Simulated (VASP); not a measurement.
TiMoSe3: relaxation of cell and atoms with PBE

TiMoSe3:

```
CELL_PARAMETERS angstrom
4.06741 0.00000 0.00000
-2.03371 3.52248 0.00000
0.00000 0.00000 7.38320
ATOMIC_POSITIONS crystal
Ti 0.33333 0.66667 0.00000
Mo 0.33333 0.66667 0.50000
Se 0.66667 0.33333 0.18704
Se 0.66667 0.33333 0.81296
Se 0.00000 0.00000 0.50000
```

The cell was generated, and may not be a known phase.

```
Program                : VASP 6.6.1
Task                   : relaxation of cell and atoms
Functional             : PBE
Potentials or basis    : VASP PAW PBE potentials, release 64 (Ti_sv, Mo_sv, Se)
Cutoff                 : 500 eV
k mesh                 : 12 × 12 × 6
Occupations            : gaussian, width 0.1 eV
Spin                   : no spin polarisation
Dipole correction      : no
Further INCAR settings : ALGO = Normal; EDIFF = 1e-07; IBRION = 2; EDIFFG = -0.01; NSW = 100; ISIF = 3
```

```
Pressure after relaxing      : 0.1 GPa
Largest force after relaxing : 0.005 eV/Å
Band gap on the k mesh       : zero (bands 22 and 23 overlap by 0.44 eV)
```

Forces on the atoms (eV/Å):
```
Ti   0.000  0.000  0.000
Mo   0.000  0.000  0.000
Se   0.000  0.000 -0.005
Se   0.000  0.000  0.005
Se   0.000  0.000  0.000
```

Final structure:
```
CELL_PARAMETERS angstrom
4.06741 0.00000 0.00000
-2.03371 3.52248 0.00000
0.00000 0.00000 7.38320
ATOMIC_POSITIONS crystal
Ti 0.33333 0.66667 0.00000
Mo 0.33333 0.66667 0.50000
Se 0.66667 0.33333 0.18704
Se 0.66667 0.33333 0.81296
Se 0.00000 0.00000 0.50000
```

Levels at points of the mesh, in eV from the Fermi level:
| k point | band 20 | band 21 | band 22 | band 23 | band 24 | band 25 |
| --- | --- | --- | --- | --- | --- | --- |
| (0.00, 0.00, 0.00) | -0.72 | -0.29 | -0.29 | 0.79 | 1.17 | 1.23 |
| (0.50, 0.00, 0.00) | -1.05 | -0.39 | -0.37 | -0.33 | 0.31 | 0.69 |
| (0.00, 0.00, 0.50) | -1.28 | -0.63 | -0.63 | -0.25 | 0.64 | 1.37 |
| (0.50, 0.00, 0.50) | -1.82 | -0.45 | -0.16 | 0.23 | 0.33 | 0.73 |

Wall time 5.7 min on 1 thread of Oxide Virtual Turin-like Processor, on a shared host, peak memory 0.32 GiB.

Caveat: the relaxation stopped at its first step, so nothing moved.
